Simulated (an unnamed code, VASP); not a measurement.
## One calculation of Ru, two programs

File INCAR:

```
PREC = Accurate ; ENCUT = 600
EDIFF = 1E-6 ; ISMEAR = -1
SIGMA = 0.15 ; LREAL = False
LASPH = True ; NELM = 80
ALGO = Fast ; ISIF = 3
LWAVE = False ; LCHARG = False
GGA = PE ; IBRION = 2
NSW = 80 ; EDIFFG = -0.001
```

KPOINTS

```
Automatic mesh
0
Gamma
  18 18 10
```

POSCAR

```
Ru
1.0
    2.7198133465      0.0000000000      0.0000000000
   -1.3599066732      2.3554274516      0.0000000000
    0.0000000000      0.0000000000      4.2965513414
Ru
2
Direct
    0.3333333333      0.6666666667      0.2500000000
    0.6666666667      0.3333333333      0.7500000000
```

Input for the unnamed code:

```yaml
crystal:
  lattice:
    - [2.7198133465, 0.0, 0.0]
    - [-1.3599066732, 2.3554274516, 0.0]
    - [0.0, 0.0, 4.2965513414]
  atoms:
    - { symbol: Ru, position: [0.3333333333, 0.6666666667, 0.25] }
    - { symbol: Ru, position: [0.6666666667, 0.3333333333, 0.75] }
basis: {}
kpoints:
  mp_grid: { grid: [18, 18, 10] }
hamiltonian:
  xc: pbe
  pseudopotentials: { kind: nc }
scf:
  occupations: { method: fermi_dirac, width: 0.15 }
output:
  forces: true
  stress: true
  eigenvalues: true
relax:
  adjacent_minimum: "off"
  f_tol: 0.001
  max_steps: 60
  cell: { stress_tol: 0.01 }
```

Alike in both runs: task relaxation of cell and atoms; functional PBE; k mesh 18 × 18 × 10; occupations fermi-dirac, width 0.15 eV; no spin polarisation.

|  | VASP | unnamed code |
| --- | --- | --- |
| version | VASP 6.6.1 | unnamed code |
| potentials or method | VASP PAW PBE potentials, release 64 (Ru_pv) | scalar-relativistic, plane waves |
| plane-wave cutoff (eV) | 600 | 1143 |
| valence electrons in the cell | 28 | 32 |

```tsv
	VASP	unnamed code	unnamed code less VASP
gap on the k mesh at the Fermi level, each at its own relaxed structure (eV)	none	none	-
relaxed volume (Å³/atom)	13.78	13.79	+0.004
relaxed length of the cell vector where the two differ most in proportion (Å)	2.722	2.722	+0.0003
```

A gap of «none» marks a metal or a gap that the smearing closes. VASP's potentials hold 28 valence electrons a cell and the unnamed code's 32, so a difference there can come from the potentials and not from the codes.

Time and hardware:

|  | unnamed code | VASP |
| --- | --- | --- |
| wall time | 83 s | not given |
| run on | 1 thread | 1 core |
| processor | Intel Xeon at 2.7 GHz | Intel Xeon Platinum 8488C (Sapphire Rapids) |
| launch command | `dft run input.yaml --threads 1 --pin off --max-ram 3072MiB --backend cpu --events-out ev --progress --plain --runs-dir out` | `mpirun -np 1 vasp_std > vasp.out` |

Each time is that of a single run on a shared host, so it is rough. The unnamed code's time covers its whole relaxation, of 4 steps. The unnamed code was a development build.
